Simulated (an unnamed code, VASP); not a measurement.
# Ni: VASP beside the unnamed code

File INCAR:

```
SYSTEM = Ni
PREC = Accurate ; ENCUT = 520
EDIFF = 1E-6 ; ISMEAR = 0
SIGMA = 0.15 ; LREAL = .FALSE.
LASPH = .TRUE. ; NELM = 150
ALGO = Normal ; ISIF = 2
LWAVE = .FALSE. ; LCHARG = .TRUE.
ISPIN = 2 ; MAGMOM = 0.81
LORBIT = 11 ; LMAXMIX = 4
GGA = PE ; LELF = .TRUE.
LVHAR = .TRUE. ; NBANDS = 15
```

File KPOINTS:

```
regular mesh
0
G
  26 26 26
  0 0 0
```

The input POSCAR:

```
Ni
1.0
    0.0000000000      1.9206067205      1.4980732420
    1.9206067205      0.0000000000      1.4980732420
    1.9206067205      1.9206067205      0.0000000000
Ni
1
Direct
    0.0000000000      0.0000000000      0.0000000000
```

Input for the unnamed code:

```yaml
crystal:
  lattice:
    - [0.0, 1.9206067205, 1.498073242]
    - [1.9206067205, 0.0, 1.498073242]
    - [1.9206067205, 1.9206067205, 0.0]
  atoms:
    - { symbol: Ni, position: [0.0, 0.0, 0.0], spin: 0.81 }
basis:
  ecutwfc: 420
kpoints:
  mp_grid: { grid: [26, 26, 26] }
hamiltonian:
  xc: pbe
scf:
  occupations: { method: gaussian, width: 0.15 }
output:
  forces: true
  stress: true
  eigenvalues: true
  populations: true
magnetization:
  spin_polarized: true
```

Alike in both runs: task single point; functional PBE; k mesh 26 × 26 × 26; occupations gaussian, width 0.15 eV; collinear spin.

```csv
,VASP,unnamed code
version,VASP 6.6.1,unnamed code
potentials or method,"VASP PAW PBE potentials, release 64 (Ni)","scalar-relativistic, plane waves, PAW"
plane-wave cutoff (eV),520,420
valence electrons in the cell,10,18
```

The unnamed code gave:

- gap on the k mesh at the Fermi level (eV): none
- pressure (GPa): -1.2
- traceless stress, the component that is largest in VASP (GPa): 4.72
- net moment per atom (μB): 0.58
- size of the moment on the site where the two differ most (μB): 0.62

Task: What did VASP give for the same quantities?

Result: gap on the k mesh at the Fermi level (eV): none; pressure (GPa): -1.3; traceless stress, the component that is largest in VASP (GPa): 4.45; net moment per atom (μB): 0.57; size of the moment on the site where the two differ most (μB): 0.58.

Site moments also hang on the region over which each program counts them. A gap of «none» marks a metal or a gap that the smearing closes. With one functional, cell and mesh, what is left measures potentials, basis and numerics. VASP's potentials hold 10 valence electrons a cell and the unnamed code's 18, so a difference there can come from the potentials and not from the codes.

Time and hardware:

- unnamed code: 54 s of wall time on 1 thread of an Arm Neoverse V2, started by `dft run input.yaml --threads 1 --pin off --max-ram 2560MiB --backend cpu --events-out ev --progress --plain --runs-dir out`.

Each time is that of a single run on a shared host, so it is rough. A run may also have computed things that aren't shown. The unnamed code was a development build. These times show the scale of the cost.
